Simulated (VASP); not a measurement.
# Sc (P6_3/mmc) in VASP: single point with PBE

Aim: the single point of Sc with PBE.

Program: VASP 6.6.1. These are calculated values, not measurements. Logs are shortened: lines on timing, memory, paths and dates and some standing lists are left out, and cuts for length are marked.

**1. The cell of the first run**

Symmetry: P6_3/mmc, No. 194, hexagonal system. Conventional cell: a = 3.319 Å, b = 3.319 Å, c = 5.163 Å, α = 90.00°, β = 90.00°, γ = 120.00°. Sc (site symmetry -6m2) has 12 Sc at 3.21 to 3.32 Å within 4.2 Å.

**2. Single point, PBE**

POSCAR reads:

```
Sc
1.0
    3.3194762619      0.0000000000      0.0000000000
   -1.6597381310      2.8747507701      0.0000000000
    0.0000000000      0.0000000000      5.1626480205
Sc
2
Direct
    0.3333333333      0.6666666667      0.2500000000
    0.6666666667      0.3333333333      0.7500000000
```

INCAR.step1 reads:

```
  PREC = Accurate
  ENCUT = 400
  EDIFF = 1E-6
  ISMEAR = 0
  SIGMA = 0.1
  LREAL = False
  LASPH = True
  NELM = 120
  ALGO = Normal
  ISIF = 2
  LWAVE = False
  LCHARG = True
  LMAXMIX = 4
  GGA = PE
  NBANDS = 18
  GGA_COMPAT = False
  NEDOS = 2001
  LORBIT = 11
```

KPOINTS.step1 reads:

```
regular mesh
0
Gamma
  15 15 8
```

INCAR.step2 reads:

```
  PREC = Accurate
  ENCUT = 400
  EDIFF = 1E-6
  ISMEAR = -5
  SIGMA = 0.1
  LREAL = False
  LASPH = True
  NELM = 120
  ALGO = Normal
  ISIF = 2
  LWAVE = False
  LCHARG = False
  LMAXMIX = 4
  GGA = PE
  LORBIT = 10
  NBANDS = 18
  NEDOS = 2001
  ICHARG = 11
  GGA_COMPAT = False
```

KPOINTS.step2 reads:

```
regular mesh
0
Gamma
  23 23 12
```

Potentials or basis: VASP PAW PBE potentials, release 64 (Sc_sv).

The run is started by

```sh
$ cat potpaw_PBE.64/Sc_sv/POTCAR > POTCAR
$ cp INCAR.step1 INCAR
$ cp KPOINTS.step1 KPOINTS
$ mpirun -np 1 vasp_std > vasp.out
$ cp INCAR.step2 INCAR
$ cp KPOINTS.step2 KPOINTS
$ mpirun -np 1 vasp_std > vasp.out
```

OUTCAR:

```text
PREC = Accurate
   ENCUT = 400
   EDIFF = 1E-6
   ISMEAR = -5
   LREAL = False
   LASPH = True
   NELM = 120
   ISIF = 2
   GGA = PE
   LORBIT = 10
   ICHARG = 11

 ion  position               nearest neighbor table
   1  0.333  0.667  0.250-   2 3.21   2 3.21   2 3.21   2 3.21   2 3.21   2 3.21
   2  0.667  0.333  0.750-   1 3.21   1 3.21   1 3.21   1 3.21   1 3.21   1 3.21

  LATTYP: Found a hexagonal cell.
 ALAT       =     3.3194762619
 C/A-ratio  =     1.5552598100

  Lattice vectors:

 A1 = (   3.3194762619,   0.0000000000,   0.0000000000)
 A2 = (  -1.6597381310,   2.8747507701,   0.0000000000)
 A3 = (   0.0000000000,   0.0000000000,   5.1626480205)

Analysis of symmetry for initial positions (statically):
=====================================================================
 Subroutine PRICEL returns:
 Original cell was already a primitive cell.

 Routine SETGRP: Setting up the symmetry group for a
 hexagonal supercell.

 Subroutine GETGRP returns: Found 24 space group operations
 (whereof 12 operations were pure point group operations)
 out of a pool of 24 trial point group operations.

The static configuration has the point symmetry D_3d.
 The point group associated with its full space group is D_6h.

Analysis of symmetry for dynamics (positions and initial velocities):
=====================================================================
 Subroutine PRICEL returns:
 Original cell was already a primitive cell.

 Routine SETGRP: Setting up the symmetry group for a
 hexagonal supercell.

 Subroutine GETGRP returns: Found 24 space group operations
 (whereof 12 operations were pure point group operations)
 out of a pool of 24 trial point group operations.

The dynamic configuration has the point symmetry D_3d.
 The point group associated with its full space group is D_6h.

 Subroutine INISYM returns: Found 24 space group operations
 (whereof 12 operations are pure point group operations),
 and found     1 'primitive' translations

----------------------------------------------------------------------------------------

                                     Primitive cell

  volume of cell :      49.2654

  direct lattice vectors                    reciprocal lattice vectors
     3.319476262  0.000000000  0.000000000     0.301252343  0.173928121  0.000000000
    -1.659738131  2.874750770  0.000000000     0.000000000  0.347856242  0.000000000
     0.000000000  0.000000000  5.162648020     0.000000000  0.000000000  0.193699047

  length of vectors
     3.319476262  3.319476262  5.162648020     0.347856242  0.347856242  0.193699047

  position of ions in fractional coordinates (direct lattice)
     0.333333333  0.666666667  0.250000000
     0.666666667  0.333333333  0.750000000

  ion indices of the primitive-cell ions
   primitive index   ion index
                 1           1
                 2           2

----------------------------------------------------------------------------------------

 KPOINTS: regular mesh

Automatic generation of k-mesh.
 Grid dimensions read from file:
 generate k-points for:   23   23   12

 Generating k-lattice:

  Cartesian coordinates                     Fractional coordinates (reciprocal lattice)
     0.013097928  0.007562092  0.000000000     0.043478261 -0.000000000  0.000000000
     0.000000000  0.015124184  0.000000000     0.000000000  0.043478261  0.000000000
     0.000000000  0.000000000  0.016141587     0.000000000  0.000000000  0.083333333

  Length of vectors
     0.015124184  0.015124184  0.016141587

  Shift w.r.t. Gamma in fractional coordinates (k-lattice)
     0.000000000  0.000000000  0.000000000

 TETIRR: Found   6486 inequivalent tetrahedra from    38088

 Subroutine IBZKPT returns following result:
 ===========================================

 Found    392 irreducible k-points:

 Following reciprocal coordinates:
            Coordinates               Weight
  0.000000  0.000000  0.000000      1.000000
  0.043478 -0.000000  0.000000      6.000000
  0.086957  0.000000  0.000000      6.000000
  0.130435 -0.000000  0.000000      6.000000
  0.173913 -0.000000  0.000000      6.000000
  0.217391  0.000000  0.000000      6.000000
[... 16 lines left out ...]
  0.478261  0.043478  0.000000      6.000000
  0.086957  0.086957  0.000000      6.000000
 [... further k-points ...]
   k-points           NKPTS =    392   k-points in BZ     NKDIM =    392   number of bands    NBANDS=     18
   number of dos      NEDOS =   2001   number of ions     NIONS =      2
   total plane-waves  NPLWV =  20736
   dimension x,y,z NGX =    24 NGY =   24 NGZ =   36
   dimension x,y,z NGXF=    48 NGYF=   48 NGZF=   72
   ions per type =               2
   NGX,Y,Z   is equivalent  to a cutoff of  12.02, 12.02, 11.59 a.u.
   NGXF,Y,Z  is equivalent  to a cutoff of  24.04, 24.04, 23.19 a.u.
 SYSTEM =  unknown system
   PREC   = accura    normal or accurate (medium, high low for compatibility)
   ISTART =      0    job   : 0-new  1-cont  2-samecut
   ICHARG =     11    charge: 1-file 2-atom 10-const
   ISPIN  =      1    spin polarized calculation?
   LNONCOLLINEAR =      F non collinear calculations
   LSORBIT =      F    spin-orbit coupling
   LASPH  =      T    aspherical Exc in radial PAW
   ENCUT  =  400.0 eV  29.40 Ry    5.42 a.u.   5.41  5.41  8.42*2*pi/ulx,y,z
   NELM   =    120;   NELMIN=  2; NELMDL=  0     # of ELM steps
   EDIFF  = 0.1E-05   stopping-criterion for ELM
   LREAL  =      F    real-space projection
   EDIFFG = 0.1E-04   stopping-criterion for IOM
   NSW    =      0    number of steps for IOM
   IBRION =     -1    ionic relax: 0-MD 1-quasi-New 2-CG
   NFREE  =      0    steps in history (QN), initial steepest desc. (CG)
   ISIF   =      2    stress and relaxation
   ISYM   =      2    0-nonsym 1-usesym 2-fastsym
   POTIM  = 0.5000    time-step for ionic-motion
   TEBEG  =    0.0;   TEEND  =   0.0 temperature during run
   PSTRESS=    0.0 pullay stress
   NELECT =      22.0000    total number of electrons
   NUPDOWN=      -1.0000    fix difference up-down
   EMIN   =  10.00;   EMAX   =-10.00  energy-range for DOS
   EFERMI =   0.00;   METHOD = LEGACY
   ISMEAR =    -5;   SIGMA  =   0.10  broadening in eV -4-tet -1-fermi 0-gaus
   EFERMI_NEDOS =   21; number of points for ismear=-14 and -15
   IALGO  =     38    algorithm
   IMIX   =      4    mixing-type and parameters
     AMIX     =   0.40;   BMIX     =  1.00
     AMIX_MAG =   1.60;   BMIX_MAG =  1.00
  volume/ion in A,a.u.               =      24.63       166.23
  Fermi-wavevector in a.u.,A,eV,Ry     =   1.251320  2.364651 21.304017  1.565801
  Thomas-Fermi vector in A             =   2.385273
   LORBIT       =     10    0 simple, 1 ext, 2 COOP (PROOUT), +10 PAW based schemes
   GGA     = PE    functional components
   LHFCALC =     F    Hartree Fock is set to
   AEXX    =    0.0000 exact exchange contribution
   IVDW    =     0    specifies the selected vdW correction
   LEPSILON=     F    determine dielectric tensor
   LRPA    =     F    only Hartree local field effects (RPA)
 non-spin polarized calculation
 Fermi weights with tetrahedron method with Bloechl corrections
  energy-cutoff  :      400.00
  volume of cell :       49.27
 maximum number of plane-waves:       923
 NGX is ok and might be reduce to    24

 number of electron      22.0000009 magnetization

 Free energy of the ion-electron system (eV)
  ---------------------------------------------------
  ext. energy  EPLUGINS =         0.00000000
  ---------------------------------------------------
  free energy    TOTEN  =       -12.49716276 eV

  energy without entropy =      -12.49716276  energy(sigma->0) =      -12.49716276

 E-fermi :   3.6870     XC(G=0):  -9.8795

 val. band max:        3.6987681037   @ k =   0.3043   0.3043   0.5000
 cond. band min:       3.6915673676   @ k =   0.2609   0.2174   0.3333
 fundamental gap:     -0.0072007361
 Fermi energy:         3.6870190819

 k-point     1 :       0.0000    0.0000    0.0000
  band No.  band energies     occupation
      1     -45.7302      2.00000
      2     -45.6591      2.00000
      3     -24.5631      2.00000
      4     -24.2219      2.00000
      5     -24.2219      2.00000
      6     -24.1546      2.00000
[... 10 lines left out ...]
     17       5.9887      0.00000
     18       5.9888      0.00000

 k-point     2 :       0.0435   -0.0000    0.0000
  band No.  band energies     occupation
      1     -45.7293      2.00000
      2     -45.6588      2.00000
      3     -24.5607      2.00000
      4     -24.2266      2.00000
      5     -24.2235      2.00000
      6     -24.1596      2.00000
[... 10 lines left out ...]
     17       5.9527      0.00000
     18       5.9623      0.00000

 k-point     3 :       0.0870    0.0000    0.0000
  band No.  band energies     occupation
      1     -45.7269      2.00000
      2     -45.6579      2.00000
      3     -24.5533      2.00000
      4     -24.2404      2.00000
      5     -24.2284      2.00000
      6     -24.1742      2.00000
[... 10 lines left out ...]
     17       5.8627      0.00000
     18       5.8889      0.00000

 k-point     4 :       0.1304   -0.0000    0.0000
  band No.  band energies     occupation
      1     -45.7227      2.00000
      2     -45.6565      2.00000
      3     -24.5413      2.00000
      4     -24.2624      2.00000
      5     -24.2359      2.00000
      6     -24.1970      2.00000
[... 10 lines left out ...]
     17       5.8861      0.00000
     18       5.9588      0.00000

 k-point     5 :       0.1739   -0.0000    0.0000
  band No.  band energies     occupation
      1     -45.7171      2.00000
      2     -45.6549      2.00000
      3     -24.5252      2.00000
      4     -24.2910      2.00000
      5     -24.2454      2.00000
      6     -24.2261      2.00000
[... 10 lines left out ...]
     17       6.0469      0.00000
     18       6.1305      0.00000

 k-point     6 :       0.2174    0.0000    0.0000
  band No.  band energies     occupation
      1     -45.7106      2.00000
      2     -45.6531      2.00000
      3     -24.5056      2.00000
      4     -24.3242      2.00000
      5     -24.2591      2.00000
      6     -24.2561      2.00000
[... 10 lines left out ...]
     17       6.2302      0.00000
     18       6.3380      0.00000

 k-point     7 :       0.2609   -0.0000    0.0000
  band No.  band energies     occupation
      1     -45.7033      2.00000
      2     -45.6516      2.00000
      3     -24.4834      2.00000
      4     -24.3596      2.00000
      5     -24.2933      2.00000
      6     -24.2673      2.00000
[... 10 lines left out ...]
     17       6.4414      0.00000
     18       6.5709      0.00000

 k-point     8 :       0.3043    0.0000    0.0000
  band No.  band energies     occupation
      1     -45.6959      2.00000
      2     -45.6505      2.00000
      3     -24.4594      2.00000
      4     -24.3946      2.00000
      5     -24.3263      2.00000
      6     -24.2780      2.00000
[... 10 lines left out ...]
     17       6.6832      0.00000
     18       6.8157      0.00000
[... 229 lines left out ...]
     17       6.7719      0.00000
     18       7.0239      0.00000

 k-point    20 :       0.3478    0.0435    0.0000
  band No.  band energies     occupation
      1     -45.6852      2.00000
      2     -45.6499      2.00000
      3     -24.4394      2.00000
      4     -24.4218      2.00000
      5     -24.3691      2.00000
      6     -24.2931      2.00000
[... 10 lines left out ...]
     17       7.0339      0.00000
     18       7.2950      0.00000

 k-point    21 :       0.3913    0.0435    0.0000
  band No.  band energies     occupation
      1     -45.6793      2.00000
      2     -45.6502      2.00000
      3     -24.4620      2.00000
      4     -24.4003      2.00000
      5     -24.3885      2.00000
      6     -24.3005      2.00000
[... 10 lines left out ...]
     17       7.3458      0.00000
     18       7.5870      0.00000

 k-point    22 :       0.4348    0.0435    0.0000
  band No.  band energies     occupation
      1     -45.6753      2.00000
      2     -45.6508      2.00000
      3     -24.4762      2.00000
      4     -24.4008      2.00000
      5     -24.3844      2.00000
      6     -24.3051      2.00000
[... 10 lines left out ...]
     17       7.5104      0.00000
     18       7.7883      0.00000

 k-point    23 :       0.4783    0.0435    0.0000
  band No.  band energies     occupation
      1     -45.6739      2.00000
      2     -45.6510      2.00000
      3     -24.4811      2.00000
      4     -24.4049      2.00000
      5     -24.3783      2.00000
      6     -24.3066      2.00000
[... 10 lines left out ...]
     17       7.5857      0.00000
     18       7.7176      0.00000

 k-point    24 :       0.0870    0.0870    0.0000
  band No.  band energies     occupation
      1     -45.7202      2.00000
      2     -45.6557      2.00000
      3     -24.5343      2.00000
      4     -24.2710      2.00000
      5     -24.2480      2.00000
      6     -24.2033      2.00000
[... 10 lines left out ...]
     17       5.8945      0.00000
     18       6.0804      0.00000

 [... further k-points ...]

------------------------ aborting loop because EDIFF is reached ----------------------------------------

  FORCE on cell =-STRESS in cart. coord.  units (eV):
  Direction    XX          YY          ZZ          XY          YZ          ZX
  --------------------------------------------------------------------------------------
  -------------------------------------------------------------------------------------
  Total       -0.0017328     -0.0017328     -0.1090550      0.0000000      0.0000000     -0.0000000
  in kB       -0.0563538     -0.0563538     -3.5466137      0.0000000      0.0000000     -0.0000000
  external PRESSURE =      -1.2197738 kB  Pullay stress =       0.0000000 kB

 VOLUME and BASIS-vectors are now :
 -----------------------------------------------------------------------------
  energy-cutoff  :      400.00
  volume of cell :       49.27
      direct lattice vectors                 reciprocal lattice vectors
     3.319476262  0.000000000  0.000000000     0.301252343  0.173928121  0.000000000
    -1.659738131  2.874750770  0.000000000     0.000000000  0.347856242  0.000000000
     0.000000000  0.000000000  5.162648020     0.000000000  0.000000000  0.193699047

 POSITION                                       TOTAL-FORCE (eV/Angst)
 -----------------------------------------------------------------------------------
     -0.00000      1.91650      1.29066         0.000000      0.000000     -0.000000
      1.65974      0.95825      3.87199         0.000000      0.000000      0.000000
 -----------------------------------------------------------------------------------
    total drift:                               -0.000000      0.000000     -0.000000

  FREE ENERGIE OF THE ION-ELECTRON SYSTEM (eV)
  ---------------------------------------------------
  free  energy   TOTEN  =       -12.4971627627 eV

  energy  without entropy=      -12.4971627627  energy(sigma->0) =      -12.49716276

 total charge

# of ion       s       p       d       tot
------------------------------------------
    1        2.274   6.103   1.002   9.379
    2        2.274   6.103   1.002   9.379
--------------------------------------------------
tot          4.549  12.205   2.005  18.758
```

It took 2.5 min on 1 thread of Intel Xeon (Emerald Rapids), shared host; peak memory 0.31 GiB.

Results:

```yaml
Valence_electrons_inside_the_program's_atomic_spheres: Sc 9.38
```
